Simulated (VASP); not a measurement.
# SrMg2O3 (I4/mmm) in VASP: a series of runs

The runs below take SrMg2O3 through single point, with PBE, r2SCAN.

Everything below comes from runs of VASP 6.6.1. Logs are shortened: lines on timing, memory, paths and dates and some standing lists are left out, and cuts for length are marked.

### 1 The cell of the first run

Symmetry: I4/mmm, No. 139, tetragonal system. The conventional cell has a = 3.428 Å, b = 3.428 Å, c = 13.936 Å, α = 90.00°, β = 90.00°, γ = 90.00°. Mg (site symmetry 4mm) has 6 O at 2.04 to 2.44 Å within 2.7 Å. Within 2.7 Å of O (site symmetry 4mm) lie 5 Mg at 2.04 to 2.42 Å and 1 Sr at 2.49 Å. O (site symmetry 4/mmm) has 4 Sr at 2.42 Å and 2 Mg at 2.44 Å within 3.2 Å. Sr (site symmetry 4/mmm) has 6 O at 2.42 to 2.49 Å within 3.2 Å.

### 2 Single point, PBE (13.65 Å³/atom)

Contents of INCAR:

```
SYSTEM = SrMg2O3
PREC = Accurate
ENCUT = 520
EDIFF = 1E-7
ISMEAR = 0
SIGMA = 0.01
LREAL = .FALSE.
LASPH = .TRUE.
NELM = 60
ALGO = Normal
ISIF = 2
LWAVE = .FALSE.
LCHARG = .TRUE.
GGA = PE
LELF = .TRUE.
LVHAR = .TRUE.
NBANDS = 25
```

Contents of KPOINTS:

```
Automatic mesh
0
G
  8 8 8
  0 0 0
```

Contents of POSCAR:

```
SrMg2O3
1.0
   -1.7140166484      1.7140166484      6.9680995409
    1.7140166484     -1.7140166484      6.9680995409
    1.7140166484      1.7140166484     -6.9680995409
Mg O Sr
2 3 1
Direct
    0.8250995662      0.8250995662      0.0000000000
    0.1749004338      0.1749004338      0.0000000000
    0.6785132757      0.6785132757      0.0000000000
    0.0000000000      0.0000000000      0.0000000000
    0.3214867243      0.3214867243      0.0000000000
    0.5000000000      0.5000000000      0.0000000000
```

Potentials or basis: VASP PAW PBE potentials, release 64 (Mg, O, Sr_sv).

Launch:

```sh
$ cat potpaw_PBE.64/Mg/POTCAR potpaw_PBE.64/O/POTCAR potpaw_PBE.64/Sr_sv/POTCAR > POTCAR
$ mpirun -np 1 vasp_std > vasp.out
```

OUTCAR:

```text
SYSTEM = SrMg2O3
   PREC = Accurate
   ENCUT = 520
   EDIFF = 1E-7
   ISMEAR = 0
   LREAL = .FALSE.
   LASPH = .TRUE.
   NELM = 60
   ISIF = 2
   GGA = PE

 ion  position               nearest neighbor table
   1  0.825  0.825  0.000-   3 2.04   5 2.42   5 2.42   5 2.42   5 2.42   4 2.44   2 3.20   2 3.20
                             2 3.20   2 3.20   6 3.44   6 3.44   6 3.44   6 3.44
   2  0.175  0.175  0.000-   5 2.04   3 2.42   3 2.42   3 2.42   3 2.42   4 2.44   1 3.20   1 3.20
                             1 3.20   1 3.20   6 3.44   6 3.44   6 3.44   6 3.44
   3  0.679  0.679  0.000-   1 2.04   2 2.42   2 2.42   2 2.42   2 2.42   6 2.49
   4  0.000  0.000  0.000-   6 2.42   6 2.42   6 2.42   6 2.42   2 2.44   1 2.44
   5  0.321  0.321  0.000-   2 2.04   1 2.42   1 2.42   1 2.42   1 2.42   6 2.49
   6  0.500  0.500  0.000-   4 2.42   4 2.42   4 2.42   4 2.42   5 2.49   3 2.49   1 3.44   2 3.44
                             1 3.44   2 3.44   1 3.44   2 3.44   1 3.44   2 3.44

  LATTYP: Found a body centered tetragonal cell.
 ALAT       =     3.4280332968
 C/A-ratio  =     4.0653628116

  Lattice vectors:

 A1 = (  -1.7140166484,   1.7140166484,   6.9680995409)
 A2 = (   1.7140166484,  -1.7140166484,   6.9680995409)
 A3 = (   1.7140166484,   1.7140166484,  -6.9680995409)

Analysis of symmetry for initial positions (statically):
=====================================================================
 Subroutine PRICEL returns:
 Original cell was already a primitive cell.

 Routine SETGRP: Setting up the symmetry group for a
 body centered tetragonal supercell.

 Subroutine GETGRP returns: Found 16 space group operations
 (whereof 16 operations were pure point group operations)
 out of a pool of 16 trial point group operations.

The static configuration has the point symmetry D_4h.

Analysis of symmetry for dynamics (positions and initial velocities):
=====================================================================
 Subroutine PRICEL returns:
 Original cell was already a primitive cell.

 Routine SETGRP: Setting up the symmetry group for a
 body centered tetragonal supercell.

 Subroutine GETGRP returns: Found 16 space group operations
 (whereof 16 operations were pure point group operations)
 out of a pool of 16 trial point group operations.

The dynamic configuration has the point symmetry D_4h.

 Subroutine INISYM returns: Found 16 space group operations
 (whereof 16 operations are pure point group operations),
 and found     1 'primitive' translations

----------------------------------------------------------------------------------------

                                     Primitive cell

  volume of cell :      81.8850

  direct lattice vectors                    reciprocal lattice vectors
    -1.714016648  1.714016648  6.968099541     0.000000000  0.291712452  0.071755577
     1.714016648 -1.714016648  6.968099541     0.291712452  0.000000000  0.071755577
     1.714016648  1.714016648 -6.968099541     0.291712452  0.291712452  0.000000000

  length of vectors
     7.377676962  7.377676962  7.377676962     0.300408085  0.300408085  0.412543707

  position of ions in fractional coordinates (direct lattice)
     0.825099566  0.825099566  0.000000000
     0.174900434  0.174900434  0.000000000
     0.678513276  0.678513276  0.000000000
     0.000000000  0.000000000  0.000000000
     0.321486724  0.321486724  0.000000000
     0.500000000  0.500000000  0.000000000

  ion indices of the primitive-cell ions
   primitive index   ion index
                 1           1
                 2           2
                 3           3
                 4           4
                 5           5
                 6           6

----------------------------------------------------------------------------------------

 KPOINTS: Automatic mesh

Automatic generation of k-mesh.
 Grid dimensions read from file:
 generate k-points for:    8    8    8

 Generating k-lattice:

  Cartesian coordinates                     Fractional coordinates (reciprocal lattice)
[... 57 lines left out ...]
      2     -14.8668      2.00000
      3     -14.2244      2.00000
      4     -13.9076      2.00000
      5     -11.5843      2.00000
      6     -11.5279      2.00000
[... 17 lines left out ...]
     24      12.4290      0.00000
     25      13.1996      0.00000

 k-point     5 :       0.5000    0.0000   -0.0000
  band No.  band energies     occupation
      1     -29.7420      2.00000
      2     -15.0184      2.00000
      3     -14.1982      2.00000
      4     -13.8698      2.00000
      5     -11.5783      2.00000
      6     -11.4971      2.00000
[... 17 lines left out ...]
     24      12.1931      0.00000
     25      13.1114      0.00000

 k-point     6 :       0.1250    0.1250   -0.0000
  band No.  band energies     occupation
      1     -29.8167      2.00000
      2     -14.3615      2.00000
      3     -14.1052      2.00000
      4     -13.9911      2.00000
      5     -11.8276      2.00000
      6     -11.6147      2.00000
[... 17 lines left out ...]
     24      12.1891      0.00000
     25      12.9111      0.00000
[... 393 lines left out ...]
 k-point    21 :       0.5000    0.5000   -0.0000
  band No.  band energies     occupation
      1     -29.6564      2.00000
      2     -14.0526      2.00000
      3     -13.7382      2.00000
      4     -13.7012      2.00000
      5     -12.5184      2.00000
      6     -12.5183      2.00000
[... 17 lines left out ...]
     24      11.5831      0.00000
     25      12.0237      0.00000

 k-point    22 :       0.1250    0.1250    0.1250
  band No.  band energies     occupation
      1     -29.7475      2.00000
      2     -14.4581      2.00000
      3     -14.1733      2.00000
      4     -13.9366      2.00000
      5     -12.1248      2.00000
      6     -11.5582      2.00000
[... 17 lines left out ...]
     24      12.0014      0.00000
     25      12.5394      0.00000

 k-point    23 :       0.2500    0.1250    0.1250
  band No.  band energies     occupation
      1     -29.7137      2.00000
      2     -14.5201      2.00000
      3     -14.1427      2.00000
      4     -13.8405      2.00000
      5     -12.1378      2.00000
      6     -11.5395      2.00000
[... 17 lines left out ...]
     24      11.8922      0.00000
     25      12.8126      0.00000

 k-point    24 :       0.3750    0.1250    0.1250
  band No.  band energies     occupation
      1     -29.6995      2.00000
      2     -14.5639      2.00000
      3     -14.1264      2.00000
      4     -13.8031      2.00000
      5     -12.0381      2.00000
      6     -11.5317      2.00000
[... 17 lines left out ...]
     24      12.0140      0.00000
     25      12.7498      0.00000

 [... further k-points ...]

------------------------ aborting loop because EDIFF is reached ----------------------------------------

  FORCE on cell =-STRESS in cart. coord.  units (eV):
  Direction    XX          YY          ZZ          XY          YZ          ZX
  --------------------------------------------------------------------------------------
  -------------------------------------------------------------------------------------
  Total       -2.6829254     -2.6829254     -3.3514959      0.0000000      0.0000000      0.0000000
  in kB      -52.4946176    -52.4946176    -65.5759910      0.0000000      0.0000000      0.0000000
  external PRESSURE =     -56.8550754 kB  Pullay stress =       0.0000000 kB

 VOLUME and BASIS-vectors are now :
 -----------------------------------------------------------------------------
  energy-cutoff  :      520.00
  volume of cell :       81.89
      direct lattice vectors                 reciprocal lattice vectors
    -1.714016648  1.714016648  6.968099541     0.000000000  0.291712452  0.071755577
     1.714016648 -1.714016648  6.968099541     0.291712452  0.000000000  0.071755577
     1.714016648  1.714016648 -6.968099541     0.291712452  0.291712452  0.000000000

 POSITION                                       TOTAL-FORCE (eV/Angst)
 -----------------------------------------------------------------------------------
      0.00000      0.00000     11.49875         0.000000      0.000000     -0.248134
      0.00000      0.00000      2.43745         0.000000      0.000000      0.248134
      0.00000      0.00000      9.45590        -0.000000     -0.000000      0.097580
      0.00000      0.00000      0.00000        -0.000000     -0.000000     -0.000000
      0.00000      0.00000      4.48030         0.000000      0.000000     -0.097580
      0.00000      0.00000      6.96810        -0.000000     -0.000000      0.000000
 -----------------------------------------------------------------------------------
    total drift:                               -0.000000     -0.000000      0.000000

  FREE ENERGIE OF THE ION-ELECTRON SYSTEM (eV)
  ---------------------------------------------------
  free  energy   TOTEN  =       -34.0553869124 eV

  energy  without entropy=      -34.0553869124  energy(sigma->0) =      -34.05538691
```

Wall time 5.5 min (1 thread of Intel Xeon Platinum 8488C (Sapphire Rapids), shared host); peak memory 0.48 GiB.

What came out:

```
Free energy            : -34.0554 eV
Pressure               : -5.7 GPa
Largest force          : 0.248 eV/Å
Band gap on the k mesh : 2.13 eV (least direct gap 2.14 eV)
```

Forces on the atoms (eV/Å):
```
Mg   0.000  0.000 -0.248
Mg   0.000  0.000  0.248
O    0.000  0.000  0.098
O    0.000  0.000  0.000
O    0.000  0.000 -0.098
Sr   0.000  0.000  0.000
```

Caveat: the cell stands under tension. A k mesh can miss the band edges.

### 3 Single point, r2SCAN (11.79 Å³/atom)

This run uses another cell than the first one, of 11.79 Å³/atom.

Contents of POSCAR:

```
SrMg2O3
1.0
   -1.6318570444      1.6318570444      6.6406930248
    1.6318570444     -1.6318570444      6.6406930248
    1.6318570444      1.6318570444     -6.6406930248
Mg O Sr
2 3 1
Direct
    0.8252827387      0.8252827387      0.0000000000
    0.1747172613      0.1747172613      0.0000000000
    0.6787207081      0.6787207081      0.0000000000
    0.0000000000      0.0000000000      0.0000000000
    0.3212792919      0.3212792919      0.0000000000
    0.5000000000      0.5000000000      0.0000000000
```

Contents of INCAR.step1:

```
PREC = Accurate ; ENCUT = 520
ISMEAR = 0 ; SIGMA = 0.01
LREAL = False ; LASPH = True
NELM = 100 ; NBANDS = 25
GGA = PE ; ALGO = Normal
EDIFF = 1E-4 ; LWAVE = True
LCHARG = False
```

Contents of INCAR.step2:

```
PREC = Accurate ; ENCUT = 520
EDIFF = 1E-7 ; ISMEAR = 0
SIGMA = 0.01 ; LREAL = False
LASPH = True ; NELM = 100
ALGO = Normal ; ISIF = 2
LWAVE = False ; LCHARG = False
METAGGA = R2SCAN ; LMIXTAU = True
NBANDS = 25 ; ISTART = 1
```

Contents of KPOINTS:

```
Automatic mesh
0
Gamma
  8 8 8
```

Potentials or basis: VASP PAW PBE potentials, release 64 (Mg, O, Sr_sv).

Launch:

```sh
$ cat potpaw_PBE.64/Mg/POTCAR potpaw_PBE.64/O/POTCAR potpaw_PBE.64/Sr_sv/POTCAR > POTCAR
$ cp INCAR.step1 INCAR
$ mpirun -np 1 vasp_std > vasp.out
$ cp INCAR.step2 INCAR
$ mpirun -np 1 vasp_std > vasp.out
```

Run time: 18 min. Hardware: 1 thread of Intel Xeon Platinum 8488C (Sapphire Rapids), shared host; peak memory 0.5 GiB.

It converged, with:

| Property | Result |
| --- | --- |
| Free energy | -57.2234 eV |
| Pressure | 9.1 GPa |
| Largest force | 0.287 eV/Å |
| Band gap on the k mesh | 3.37 eV (least direct gap 3.66 eV) |

Forces in eV/Å, atoms in the order of the input:
```
Mg   0.000  0.000  0.287
Mg   0.000  0.000 -0.287
O    0.000  0.000 -0.025
O    0.000  0.000  0.000
O    0.000  0.000  0.025
Sr   0.000  0.000  0.000
```

Stress tensor (GPa, compression positive):
```
 8.69  0.00  0.00
 0.00  8.69  0.00
 0.00  0.00 10.01
```

Levels at points of the mesh, in eV from the valence-band top:
| k point | band 13 | band 14 | band 15 | band 16 | band 17 | band 18 | band 19 | band 20 |
| --- | --- | --- | --- | --- | --- | --- | --- | --- |
| (0.00, 0.00, 0.00) | -1.07 | -0.97 | -0.30 | -0.30 | 3.37 | 4.62 | 7.12 | 8.80 |
| (0.50, 0.00, 0.00) | -1.63 | -1.53 | -1.46 | -1.28 | 7.10 | 7.19 | 7.88 | 8.02 |
| (0.50, 0.50, 0.00) | -2.25 | -1.49 | -0.03 | 0.00 | 5.47 | 5.94 | 7.75 | 9.52 |
| (0.50, 0.50, 0.50) | -1.16 | -1.16 | -0.31 | -0.31 | 4.56 | 4.94 | 5.26 | 9.55 |

Caveat: the cell stands under pressure; the PAW data sets were made with another functional, which shifts forces and pressure a little. A k mesh can miss the band edges.

### 4 Single point, r2SCAN (12.17 Å³/atom)

This run uses another cell than the first one, of 12.17 Å³/atom.

Changes to POSCAR since step 3:

```diff
@@ -2,5 +2,5 @@
 1.0
-   -1.6318570444      1.6318570444      6.6406930248
-    1.6318570444     -1.6318570444      6.6406930248
-    1.6318570444      1.6318570444     -6.6406930248
+   -1.6490357494      1.6490357494      6.7106001939
+    1.6490357494     -1.6490357494      6.7106001939
+    1.6490357494      1.6490357494     -6.7106001939
 Mg O Sr
```

Contents of INCAR.step1:

```
ALGO     = Normal         # electronic algorithm
EDIFF    = 1E-4           # SCF threshold, eV
ENCUT    = 520            # plane-wave cutoff, eV
GGA      = PE             # functional
ISMEAR   = 0              # smearing method
LASPH    = T              # aspherical terms in the spheres
LCHARG   = F              # write CHGCAR
LREAL    = F              # projectors in reciprocal space
LWAVE    = T              # write WAVECAR
NBANDS   = 25             # bands
NELM     = 80             # most SCF steps
PREC     = Accurate       # precision mode
SIGMA    = 0.01           # smearing width, eV
```

Contents of INCAR.step2:

```
ALGO     = Normal         # electronic algorithm
EDIFF    = 1E-6           # SCF threshold, eV
ENCUT    = 520            # plane-wave cutoff, eV
ISIF     = 2              # what is computed and relaxed
ISMEAR   = 0              # smearing method
ISTART   = 1            
LASPH    = T              # aspherical terms in the spheres
LCHARG   = T              # write CHGCAR
LELF     = T              # ELF
LMIXTAU  = T            
LREAL    = F              # projectors in reciprocal space
LVHAR    = T            
LWAVE    = F              # write WAVECAR
METAGGA  = R2SCAN         # meta-GGA
NBANDS   = 25             # bands
NELM     = 80             # most SCF steps
PREC     = Accurate       # precision mode
SIGMA    = 0.01           # smearing width, eV
```

Contents of KPOINTS:

```
k-points
0
Gamma
  8 8 8
```

Launch:

```sh
$ cat potpaw_PBE.64/Mg/POTCAR potpaw_PBE.64/O/POTCAR potpaw_PBE.64/Sr_sv/POTCAR > POTCAR
$ cp INCAR.step1 INCAR
$ mpirun -np 1 vasp_std > vasp.out
$ cp INCAR.step2 INCAR
$ mpirun -np 1 vasp_std > vasp.out
```

It took 18 min on 1 thread of Intel Xeon Platinum 8488C (Sapphire Rapids), shared host; peak memory 0.49 GiB.

Results (log left out):

| Item | Value |
| --- | --- |
| Free energy | -57.3192 eV |
| Pressure | 4.3 GPa |
| Largest force | 0.123 eV/Å |
| Band gap on the k mesh | 3.26 eV (least direct gap 3.49 eV) |

Forces in eV/Å, atoms in the order of the input:
```
Mg   0.000  0.000  0.123
Mg   0.000  0.000 -0.123
O    0.000  0.000  0.012
O    0.000  0.000  0.000
O    0.000  0.000 -0.012
Sr   0.000  0.000  0.000
```

Stress tensor (GPa, compression positive):
```
4.13 0.00 0.00
0.00 4.13 0.00
0.00 0.00 4.58
```

Levels at points of the mesh, in eV from the valence-band top:
```tsv
k point	band 13	band 14	band 15	band 16	band 17	band 18	band 19	band 20
(0.00, 0.00, 0.00)	-0.93	-0.86	-0.23	-0.23	3.26	4.74	6.98	8.87
(0.50, 0.00, 0.00)	-1.46	-1.36	-1.29	-1.17	7.06	7.13	7.80	7.88
(0.50, 0.50, 0.00)	-2.07	-1.38	-0.03	0.00	5.57	6.00	7.60	9.33
(0.50, 0.50, 0.50)	-1.01	-1.01	-0.24	-0.24	4.69	4.83	5.15	9.58
```

Caveat: the cell stands under pressure; the PAW data sets were made with another functional, which shifts forces and pressure a little.

### 5 Single point, r2SCAN

This run uses another cell than the first one, of 12.54 Å³/atom.

Changes to POSCAR since step 4:

```diff
@@ -2,5 +2,5 @@
 1.0
-   -1.6490357494      1.6490357494      6.7106001939
-    1.6490357494     -1.6490357494      6.7106001939
-    1.6490357494      1.6490357494     -6.7106001939
+   -1.6658638070      1.6658638070      6.7790804358
+    1.6658638070     -1.6658638070      6.7790804358
+    1.6658638070      1.6658638070     -6.7790804358
 Mg O Sr
```

Contents of INCAR.step1:

```
PREC = Accurate
ENCUT = 520
ISMEAR = 0
SIGMA = 0.01
LREAL = F
LASPH = T
NELM = 80
NBANDS = 25
GGA = PE
ALGO = Normal
EDIFF = 1E-4
LWAVE = T
LCHARG = F
```

Contents of INCAR.step2:

```
PREC = Accurate
ENCUT = 520
EDIFF = 1E-7
ISMEAR = 0
SIGMA = 0.01
LREAL = F
LASPH = T
NELM = 80
ALGO = Normal
ISIF = 2
LWAVE = F
LCHARG = T
METAGGA = R2SCAN
LMIXTAU = T
LELF = T
LVHAR = T
NBANDS = 25
ISTART = 1
```

Contents of KPOINTS:

```
Automatic mesh
0
Gamma
  8 8 8
```

Launch:

```sh
$ cat potpaw_PBE.64/Mg/POTCAR potpaw_PBE.64/O/POTCAR potpaw_PBE.64/Sr_sv/POTCAR > POTCAR
$ cp INCAR.step1 INCAR
$ mpirun -np 1 vasp_std > vasp.out
$ cp INCAR.step2 INCAR
$ mpirun -np 1 vasp_std > vasp.out
```

Run time: 19 min. Hardware: 1 thread of Intel Xeon Platinum 8488C (Sapphire Rapids), shared host; peak memory 0.49 GiB.

It converged, with:

```
Free energy            : -57.3518 eV
Pressure               : 0.1 GPa
Largest force          : 0.048 eV/Å
Band gap on the k mesh : 3.16 eV (least direct gap 3.33 eV)
```

Forces in eV/Å, atoms in the order of the input:
```
Mg   0.000  0.000 -0.024
Mg   0.000  0.000  0.024
O    0.000  0.000  0.048
O    0.000  0.000  0.000
O    0.000  0.000 -0.048
Sr   0.000  0.000  0.000
```

Stress tensor (GPa, compression positive):
```
 0.24  0.00  0.00
 0.00  0.24  0.00
 0.00  0.00 -0.07
```

Levels at points of the mesh, in eV from the valence-band top:
| k point | band 12 | band 13 | band 14 | band 15 | band 16 | band 17 | band 18 | band 19 | band 20 | band 21 |
| --- | --- | --- | --- | --- | --- | --- | --- | --- | --- | --- |
| (0.00, 0.00, 0.00) | -0.81 | -0.81 | -0.75 | -0.17 | -0.17 | 3.16 | 4.85 | 6.85 | 8.93 | 9.02 |
| (0.50, 0.00, 0.00) | -1.89 | -1.31 | -1.22 | -1.15 | -1.06 | 7.00 | 7.07 | 7.73 | 7.74 | 9.89 |
| (0.50, 0.50, 0.00) | -2.00 | -1.92 | -1.28 | -0.04 | 0.00 | 5.65 | 6.04 | 7.45 | 9.14 | 10.55 |
| (0.50, 0.50, 0.50) | -1.71 | -0.88 | -0.88 | -0.19 | -0.19 | 4.71 | 4.80 | 5.05 | 9.53 | 9.53 |

Caveat: the PAW data sets were made with another functional, which shifts forces and pressure a little.

### 6 Summary

| level | cell | gap on the mesh (eV) | pressure (GPa) | largest force (eV/Å) |
| --- | --- | --- | --- | --- |
| PBE | a = 7.378 Å, angles 153.1, 153.1, 38.4°, 6 atoms, atomic positions A | 2.13 | -5.7 | 0.25 |
| r2SCAN | a = 7.030 Å, angles 153.2, 153.2, 38.3°, 6 atoms, atomic positions B | 3.37 | 9.1 | 0.29 |
| r2SCAN | a = 7.104 Å, angles 153.2, 153.2, 38.3°, 6 atoms, atomic positions B | 3.26 | 4.3 | 0.12 |
| r2SCAN | a = 7.177 Å, angles 153.2, 153.2, 38.3°, 6 atoms, atomic positions B | 3.16 | 0.1 | 0.05 |

Alike in all rows: task single point; potentials or basis VASP PAW PBE potentials, release 64 (Mg, O, Sr_sv); no spin polarisation; k mesh 8 × 8 × 8; cutoff (eV) 520; smearing gaussian 0.01 eV.

Caveats: the PAW data sets were made with another functional, which shifts forces and pressure a little (at least some runs); the cell stands under pressure (at least some runs); the cell stands under tension (at least some runs).

Absolute energies hang on the potentials; compare differences alone.
